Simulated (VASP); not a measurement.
# BaCa3F8 (Cmmm) in VASP: single point with r2SCAN

Aim: the single point of BaCa3F8 with r2SCAN.

Program: VASP 6.6.1. These are calculated values, not measurements. Logs are shortened: lines on timing, memory, paths and dates and some standing lists are left out, and cuts for length are marked.

### 1 The cell of the first run

It takes space group Cmmm (No. 65, orthorhombic). Conventional cell: a = 7.956 Å, b = 11.379 Å, c = 3.961 Å, α = 90.00°, β = 90.00°, γ = 90.00°. Within 3.4 Å of Ba (site symmetry mmm) lie 8 F at 2.58 to 2.60 Å. Within 3.2 Å of F (site symmetry m2m) lie 4 Ca at 2.40 to 2.48 Å and 6 F at 2.68 to 2.73 Å. Within 3.1 Å of F (site symmetry m2m) lie 2 Ca at 2.32 Å and 2 Ba at 2.58 Å and 5 F at 2.68 to 2.91 Å. F (site symmetry m) has 3 Ca at 2.39 to 2.40 Å and 1 Ba at 2.60 Å and 6 F at 2.71 to 3.00 Å within 3.2 Å. Within 3.1 Å of Ca (site symmetry 2/m) lie 8 F at 2.32 to 2.48 Å. Within 3.2 Å of Ca (site symmetry mmm) lie 8 F at 2.39 to 2.40 Å.

### 2 Single point, r2SCAN

POSCAR reads:

```
BaCa3F8
1.0
    3.9782349180     -5.6895120744      0.0000000000
    3.9782349180      5.6895120744      0.0000000000
    0.0000000000      0.0000000000      3.9608481574
Ba F Ca
1 8 3
Direct
    0.0000000000      0.0000000000      0.0000000000
    0.3802126811      0.6197873189      0.5000000000
    0.1450838997      0.8549161003      0.5000000000
    0.8649697315      0.6016368249      0.0000000000
    0.6016368249      0.8649697315      0.0000000000
    0.3983631751      0.1350302685      0.0000000000
    0.1350302685      0.3983631751      0.0000000000
    0.8549161003      0.1450838997      0.5000000000
    0.6197873189      0.3802126811      0.5000000000
    0.5000000000      0.0000000000      0.5000000000
    0.0000000000      0.5000000000      0.5000000000
    0.5000000000      0.5000000000      0.0000000000
```

INCAR.step1 reads:

```
PREC = Accurate ; ENCUT = 520
ISMEAR = -1 ; SIGMA = 0.02
LREAL = F ; LASPH = T
NELM = 100 ; NBANDS = 60
GGA = PE ; ALGO = Normal
EDIFF = 1E-4 ; LWAVE = T
LCHARG = F
```

INCAR.step2 reads:

```
PREC = Accurate ; ENCUT = 520
EDIFF = 1E-6 ; ISMEAR = -1
SIGMA = 0.02 ; LREAL = F
LASPH = T ; NELM = 100
ALGO = Normal ; ISIF = 2
LWAVE = F ; LCHARG = F
METAGGA = R2SCAN ; LMIXTAU = T
NBANDS = 60 ; ISTART = 1
```

KPOINTS reads:

```
regular mesh
0
Gamma
  4 4 6
```

Potentials or basis: VASP PAW PBE potentials, release 64 (Ba_sv, F, Ca_sv).

Launch:

```bash
$ cat potpaw_PBE.64/Ba_sv/POTCAR potpaw_PBE.64/F/POTCAR potpaw_PBE.64/Ca_sv/POTCAR > POTCAR
$ cp INCAR.step1 INCAR
$ mpirun -np 1 vasp_std > vasp.out
$ cp INCAR.step2 INCAR
$ mpirun -np 1 vasp_std > vasp.out
```

OUTCAR:

```text
PREC = Accurate
   ENCUT = 520
   EDIFF = 1E-6
   ISMEAR = -1
   LREAL = F
   LASPH = T
   NELM = 100
   ISIF = 2
   METAGGA = R2SCAN
   ISTART = 1

 ion  position               nearest neighbor table
   1  0.000  0.000  0.000-   3 2.58   8 2.58   3 2.58   8 2.58   7 2.60   4 2.60   5 2.60   6 2.60

   2  0.380  0.620  0.500-  12 2.40  12 2.40  10 2.48  11 2.48
   3  0.145  0.855  0.500-  10 2.32  11 2.32   1 2.58   1 2.58
   4  0.865  0.602  0.000-  12 2.39  11 2.40  11 2.40   1 2.60
   5  0.602  0.865  0.000-  12 2.39  10 2.40  10 2.40   1 2.60
   6  0.398  0.135  0.000-  12 2.39  10 2.40  10 2.40   1 2.60
   7  0.135  0.398  0.000-  12 2.39  11 2.40  11 2.40   1 2.60
   8  0.855  0.145  0.500-  10 2.32  11 2.32   1 2.58   1 2.58
   9  0.620  0.380  0.500-  12 2.40  12 2.40  10 2.48  11 2.48
  10  0.500  0.000  0.500-   3 2.32   8 2.32   6 2.40   5 2.40   5 2.40   6 2.40   2 2.48   9 2.48

  11  0.000  0.500  0.500-   3 2.32   8 2.32   7 2.40   4 2.40   4 2.40   7 2.40   2 2.48   9 2.48

  12  0.500  0.500  0.000-   4 2.39   5 2.39   6 2.39   7 2.39   2 2.40   9 2.40   2 2.40   9 2.40

  LATTYP: Found a base centered orthorhombic cell.
 ALAT       =     7.9564698360
 B/A-ratio  =     1.4301599055
 C/A-ratio  =     0.4978147645

  Lattice vectors:

 A1 = (   3.9782349180,  -5.6895120744,   0.0000000000)
 A2 = (   3.9782349180,   5.6895120744,   0.0000000000)
 A3 = (   0.0000000000,   0.0000000000,   3.9608481574)

Analysis of symmetry for initial positions (statically):
=====================================================================
 Subroutine PRICEL returns:
 Original cell was already a primitive cell.

 Routine SETGRP: Setting up the symmetry group for a
 base centered orthorhombic supercell.

 Subroutine GETGRP returns: Found  8 space group operations
 (whereof  8 operations were pure point group operations)
 out of a pool of  8 trial point group operations.

The static configuration has the point symmetry D_2h.

Analysis of symmetry for dynamics (positions and initial velocities):
=====================================================================
 Subroutine PRICEL returns:
 Original cell was already a primitive cell.

 Routine SETGRP: Setting up the symmetry group for a
 base centered orthorhombic supercell.

 Subroutine GETGRP returns: Found  8 space group operations
 (whereof  8 operations were pure point group operations)
 out of a pool of  8 trial point group operations.

The dynamic configuration has the point symmetry D_2h.

 Subroutine INISYM returns: Found  8 space group operations
 (whereof  8 operations are pure point group operations),
 and found     1 'primitive' translations

----------------------------------------------------------------------------------------

                                     Primitive cell

  volume of cell :     179.3014

  direct lattice vectors                    reciprocal lattice vectors
     3.978234918 -5.689512074  0.000000000     0.125683880 -0.087880998  0.000000000
     3.978234918  5.689512074  0.000000000     0.125683880  0.087880998  0.000000000
     0.000000000  0.000000000  3.960848157     0.000000000  0.000000000  0.252471178

  length of vectors
     6.942398772  6.942398772  3.960848157     0.153360710  0.153360710  0.252471178

  position of ions in fractional coordinates (direct lattice)
     0.000000000  0.000000000  0.000000000
     0.380212681  0.619787319  0.500000000
     0.145083900  0.854916100  0.500000000
     0.864969731  0.601636825  0.000000000
     0.601636825  0.864969731  0.000000000
     0.398363175  0.135030269  0.000000000
     0.135030269  0.398363175  0.000000000
     0.854916100  0.145083900  0.500000000
     0.619787319  0.380212681  0.500000000
     0.500000000  0.000000000  0.500000000
     0.000000000  0.500000000  0.500000000
     0.500000000  0.500000000  0.000000000

  ion indices of the primitive-cell ions
   primitive index   ion index
                 1           1
                 2           2
                 3           3
                 4           4
                 5           5
                 6           6
                 7           7
                 8           8
                 9           9
                10          10
                11          11
                12          12

----------------------------------------------------------------------------------------

 KPOINTS: regular mesh

Automatic generation of k-mesh.
 Grid dimensions read from file:
 generate k-points for:    4    4    6

 Generating k-lattice:

  Cartesian coordinates                     Fractional coordinates (reciprocal lattice)
     0.031420970 -0.021970250  0.000000000     0.250000000  0.000000000  0.000000000
     0.031420970  0.021970250  0.000000000     0.000000000  0.250000000  0.000000000
     0.000000000  0.000000000  0.042078530     0.000000000  0.000000000  0.166666667

  Length of vectors
     0.038340178  0.038340178  0.042078530

  Shift w.r.t. Gamma in fractional coordinates (k-lattice)
     0.000000000  0.000000000  0.000000000

 Subroutine IBZKPT returns following result:
 ===========================================

 Found     28 irreducible k-points:

 Following reciprocal coordinates:
            Coordinates               Weight
  0.000000  0.000000  0.000000      1.000000
  0.250000 -0.000000  0.000000      4.000000
  0.500000 -0.000000  0.000000      2.000000
  0.250000  0.250000  0.000000      2.000000
  0.500000  0.250000  0.000000      4.000000
 -0.250000  0.250000  0.000000      2.000000
[... 16 lines left out ...]
  0.250000 -0.000000  0.500000      4.000000
  0.500000 -0.000000  0.500000      2.000000
 [... further k-points ...]
   k-points           NKPTS =     28   k-points in BZ     NKDIM =     28   number of bands    NBANDS=     60
   number of dos      NEDOS =    301   number of ions     NIONS =     12
   total plane-waves  NPLWV =  87480
   dimension x,y,z NGX =    54 NGY =   54 NGZ =   30
   dimension x,y,z NGXF=   108 NGYF=  108 NGZF=   60
   ions per type =               1   8   3
   NGX,Y,Z   is equivalent  to a cutoff of  12.93, 12.93, 12.59 a.u.
   NGXF,Y,Z  is equivalent  to a cutoff of  25.86, 25.86, 25.18 a.u.
 SYSTEM =  unknown system
   PREC   = accura    normal or accurate (medium, high low for compatibility)
   ISTART =      1    job   : 0-new  1-cont  2-samecut
   ICHARG =      0    charge: 1-file 2-atom 10-const
   ISPIN  =      1    spin polarized calculation?
   LNONCOLLINEAR =      F non collinear calculations
   LSORBIT =      F    spin-orbit coupling
   LASPH  =      T    aspherical Exc in radial PAW
   ENCUT  =  520.0 eV  38.22 Ry    6.18 a.u.  12.91 12.91  7.36*2*pi/ulx,y,z
   NELM   =    100;   NELMIN=  2; NELMDL=  0     # of ELM steps
   EDIFF  = 0.1E-05   stopping-criterion for ELM
   LREAL  =      F    real-space projection
   EDIFFG = 0.1E-04   stopping-criterion for IOM
   NSW    =      0    number of steps for IOM
   IBRION =     -1    ionic relax: 0-MD 1-quasi-New 2-CG
   NFREE  =      0    steps in history (QN), initial steepest desc. (CG)
   ISIF   =      2    stress and relaxation
   ISYM   =      2    0-nonsym 1-usesym 2-fastsym
   POTIM  = 0.5000    time-step for ionic-motion
   TEBEG  =    0.0;   TEEND  =   0.0 temperature during run
   PSTRESS=    0.0 pullay stress
   NELECT =      96.0000    total number of electrons
   NUPDOWN=      -1.0000    fix difference up-down
   EMIN   =  10.00;   EMAX   =-10.00  energy-range for DOS
   EFERMI =   0.00;   METHOD = LEGACY
   ISMEAR =    -1;   SIGMA  =   0.02  broadening in eV -4-tet -1-fermi 0-gaus
   EFERMI_NEDOS =   21; number of points for ismear=-14 and -15
   IALGO  =     38    algorithm
   IMIX   =      4    mixing-type and parameters
     AMIX     =   0.40;   BMIX     =  1.00
     AMIX_MAG =   1.60;   BMIX_MAG =  1.00
  volume/ion in A,a.u.               =      14.94       100.83
  Fermi-wavevector in a.u.,A,eV,Ry     =   1.329344  2.512096 24.043608  1.767155
  Thomas-Fermi vector in A             =   2.458513
   LORBIT       =      0    0 simple, 1 ext, 2 COOP (PROOUT), +10 PAW based schemes
   METAGGA = R2SCAN    functional components
   LHFCALC =     F    Hartree Fock is set to
   AEXX    =    0.0000 exact exchange contribution
   IVDW    =     0    specifies the selected vdW correction
   LEPSILON=     F    determine dielectric tensor
   LRPA    =     F    only Hartree local field effects (RPA)
 non-spin polarized calculation
  energy-cutoff  :      520.00
  volume of cell :      179.30
 maximum number of plane-waves:      4856
 NGX is ok and might be reduce to    54

 number of electron      95.9999952 magnetization

 Free energy of the ion-electron system (eV)
  ---------------------------------------------------
  ext. energy  EPLUGINS =         0.00000000
  ---------------------------------------------------
  free energy    TOTEN  =      -122.27701621 eV

  energy without entropy =     -122.27701621  energy(sigma->0) =     -122.27701621

 E-fermi :  -1.0752     XC(G=0): -10.0090

 val. band max:       -1.4847730745   @ k =   0.0000   0.0000   0.0000
 cond. band min:       5.6555063872   @ k =   0.0000   0.0000   0.0000
 fundamental gap:      7.1402794617
 Fermi energy:        -1.0752243089

 k-point     1 :       0.0000    0.0000    0.0000
  band No.  band energies     occupation
      1     -39.2000      2.00000
      2     -39.1911      2.00000
      3     -38.8980      2.00000
      4     -25.3903      2.00000
      5     -23.2340      2.00000
      6     -22.6858      2.00000
[... 52 lines left out ...]
     59       8.7321      0.00000
     60       8.8986      0.00000

 k-point     2 :       0.2500   -0.0000    0.0000
  band No.  band energies     occupation
      1     -39.1986      2.00000
      2     -39.1924      2.00000
      3     -38.8981      2.00000
      4     -25.3950      2.00000
      5     -23.1842      2.00000
      6     -22.7391      2.00000
[... 1383 lines left out ...]
      4     -25.1341      2.00000
      5     -23.1228      2.00000
      6     -23.0485      2.00000
[... 52 lines left out ...]
     59       8.9972      0.00000
     60       9.1850      0.00000

 [... further k-points ...]

------------------------ aborting loop because EDIFF is reached ----------------------------------------

  FORCE on cell =-STRESS in cart. coord.  units (eV):
  Direction    XX          YY          ZZ          XY          YZ          ZX
  --------------------------------------------------------------------------------------
  -------------------------------------------------------------------------------------
  Total        0.9511606      0.9589607      0.8727127     -0.0000000      0.0000000      0.0000000
  in kB        8.4992536      8.5689529      7.7982696     -0.0000000      0.0000000      0.0000000
  external PRESSURE =       8.2888254 kB  Pullay stress =       0.0000000 kB

 VOLUME and BASIS-vectors are now :
 -----------------------------------------------------------------------------
  energy-cutoff  :      520.00
  volume of cell :      179.30
      direct lattice vectors                 reciprocal lattice vectors
     3.978234918 -5.689512074  0.000000000     0.125683880 -0.087880998  0.000000000
     3.978234918  5.689512074  0.000000000     0.125683880  0.087880998  0.000000000
     0.000000000  0.000000000  3.960848157     0.000000000  0.000000000  0.252471178

 POSITION                                       TOTAL-FORCE (eV/Angst)
 -----------------------------------------------------------------------------------
      0.00000      0.00000      0.00000         0.000000     -0.000000     -0.000000
      3.97823      1.36306      1.98042         0.000000      0.003445     -0.000000
      3.97823      4.03860      1.98042         0.000000     -0.057300     -0.000000
      5.83451     -1.49824      0.00000        -0.049663     -0.031952     -0.000000
      5.83451      1.49824      0.00000        -0.049663      0.031952     -0.000000
      2.12196     -1.49824      0.00000         0.049663     -0.031952     -0.000000
      2.12196      1.49824      0.00000         0.049663      0.031952     -0.000000
      3.97823     -4.03860      1.98042         0.000000      0.057300      0.000000
      3.97823     -1.36306      1.98042         0.000000     -0.003445      0.000000
      1.98912     -2.84476      1.98042         0.000000     -0.000000     -0.000000
      1.98912      2.84476      1.98042         0.000000     -0.000000     -0.000000
      3.97823      0.00000      0.00000         0.000000     -0.000000     -0.000000
 -----------------------------------------------------------------------------------
    total drift:                               -0.000000     -0.000000      0.000000

  FREE ENERGIE OF THE ION-ELECTRON SYSTEM (eV)
  ---------------------------------------------------
  free  energy   TOTEN  =      -122.2770162134 eV

  energy  without entropy=     -122.2770162134  energy(sigma->0) =     -122.27701621
```

Wall time 29 min (1 thread of Intel Xeon 8481C, shared host); peak memory 0.48 GiB.

What came out:

```yaml
Free_energy: -122.2770 eV
Pressure: 0.8 GPa
Largest_force: 0.059 eV/Å
Band_gap_on_the_k_mesh: 7.14 eV
```

Forces on the atoms (eV/Å):
```
Ba   0.000  0.000  0.000
F    0.000  0.003  0.000
F    0.000 -0.057  0.000
F   -0.050 -0.032  0.000
F   -0.050  0.032  0.000
F    0.050 -0.032  0.000
F    0.050  0.032  0.000
F    0.000  0.057  0.000
F    0.000 -0.003  0.000
Ca   0.000  0.000  0.000
Ca   0.000  0.000  0.000
Ca   0.000  0.000  0.000
```

Levels at points of the mesh, in eV from the valence-band top:
| k point | band 46 | band 47 | band 48 | band 49 | band 50 | band 51 |
| --- | --- | --- | --- | --- | --- | --- |
| (0.00, 0.00, 0.00) | -0.30 | -0.22 | 0.00 | 7.14 | 8.16 | 9.35 |
| (0.50, 0.00, 0.00) | -0.27 | -0.27 | -0.11 | 7.78 | 8.46 | 8.88 |
| (0.50, 0.50, 0.00) | -0.26 | -0.22 | -0.05 | 7.77 | 8.67 | 9.15 |
| (0.00, 0.00, 0.50) | -0.18 | -0.14 | -0.08 | 7.69 | 8.71 | 8.90 |
| (0.50, 0.00, 0.50) | -0.22 | -0.17 | -0.10 | 7.63 | 8.71 | 8.97 |
| (0.50, 0.50, 0.50) | -0.25 | -0.06 | -0.03 | 7.39 | 8.65 | 9.49 |

Caveat: the PAW data sets were made with another functional, which shifts forces and pressure a little; spin-orbit coupling is left out, which moves the levels of the heavy elements. A k mesh can miss the band edges.
